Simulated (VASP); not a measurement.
## NbAl2: single point with PBE

NbAl2:

```xyz
6
Lattice="2.9239 0.0000 0.0000 -1.1336 5.3806 0.0000 -0.4427 -1.5255 6.4036" Properties=species:S:1:pos:R:3 pbc="T T T"
Al   -0.1689    1.1340    4.0882
Al   -0.0006    1.4033    0.1651
Al    1.5165    2.7211    2.3154
Al    1.3481    2.4518    6.2386
Nb    1.4735   -0.1447    1.9683
Nb   -0.1259    3.9998    4.4353
```

* Program: VASP 6.6.1
* Task: single point
* Functional: PBE
* Potentials or basis: VASP PAW PBE potentials, release 64 (Al, Nb_sv)
* Cutoff: 520 eV
* k mesh: 6 × 4 × 4
* Occupations: gaussian, width 0.1 eV
* Spin: collinear spin
* Starting moments: [0.0, 0.0, 0.0, 0.0, 1.0, 1.0] μB
* Dipole correction: no
* Further INCAR settings: ALGO = Normal; EDIFF = 1e-06; NBANDS = 32

- Pressure: -0.2 GPa
- Largest force: 0.017 eV/Å
- Band gap on the k mesh: zero (filled and empty bands overlap)
- Net moment: 0.00 μB per cell
- Valence electrons inside the program's atomic spheres: Al 0.79; Nb 10.71

Forces in eV/Å, atoms in the order of the input:
```
Al  -0.001  0.004  0.003
Al   0.006  0.012  0.001
Al   0.001 -0.004 -0.003
Al  -0.006 -0.012 -0.001
Nb   0.000 -0.011  0.013
Nb   0.000  0.011 -0.013
```

Stress tensor (GPa, compression positive):
```
-0.20  0.01  0.06
 0.01 -0.14 -0.02
 0.06 -0.02 -0.11
```

Levels at points of the mesh, in eV from the Fermi level:
Spin up:
```csv
k point,band 15,band 16,band 17,band 18,band 19,band 20,band 21,band 22,band 23,band 24
"(0.00, 0.00, 0.00)",-2.49,-1.62,-1.51,-1.21,1.03,1.30,1.59,1.99,2.28,2.73
"(0.50, 0.00, 0.00)",-2.44,-2.11,-1.77,-1.09,-1.07,0.01,0.85,0.99,2.11,2.12
"(0.00, 0.50, 0.00)",-1.90,-1.85,-1.51,0.42,0.74,0.91,1.73,2.14,2.28,2.82
"(0.50, 0.50, 0.00)",-2.42,-2.01,-1.27,-1.26,-0.96,-0.56,0.30,1.62,1.71,2.08
"(0.00, 0.00, 0.50)",-2.21,-2.14,-1.62,-1.32,-0.21,1.39,1.91,1.93,2.31,2.54
"(0.50, 0.00, 0.50)",-2.59,-2.49,-1.81,-0.90,-0.34,0.77,0.78,1.15,1.31,2.19
"(0.00, 0.50, 0.50)",-2.21,-1.78,-1.53,-0.55,0.51,1.81,1.88,2.11,2.19,2.39
"(0.50, 0.50, 0.50)",-2.27,-2.19,-1.36,-0.81,-0.36,0.15,0.62,0.71,1.14,2.49
```
Spin down:
```tsv
k point	band 16	band 17	band 18	band 19	band 20	band 21	band 22	band 23
(0.00, 0.00, 0.00)	-1.62	-1.51	-1.21	1.03	1.30	1.59	1.99	2.28
(0.50, 0.00, 0.00)	-2.11	-1.77	-1.09	-1.07	0.01	0.85	0.99	2.11
(0.00, 0.50, 0.00)	-1.85	-1.51	0.42	0.74	0.91	1.73	2.14	2.28
(0.50, 0.50, 0.00)	-2.01	-1.27	-1.26	-0.96	-0.56	0.30	1.62	1.71
(0.00, 0.00, 0.50)	-2.14	-1.62	-1.32	-0.21	1.39	1.91	1.93	2.31
(0.50, 0.00, 0.50)	-2.49	-1.81	-0.90	-0.34	0.77	0.78	1.15	1.31
(0.00, 0.50, 0.50)	-1.78	-1.53	-0.55	0.51	1.81	1.88	2.11	2.19
(0.50, 0.50, 0.50)	-2.19	-1.36	-0.81	-0.36	0.15	0.62	0.71	1.14
```

Run time: 3.5 min on 1 thread of AMD EPYC 9R45 96-Core Processor (Zen 5) (shared host), peak memory 0.38 GiB.

Caveat: the k points lie up to 0.37 Å⁻¹ apart, too coarse for converged energies and pressures of a metal.
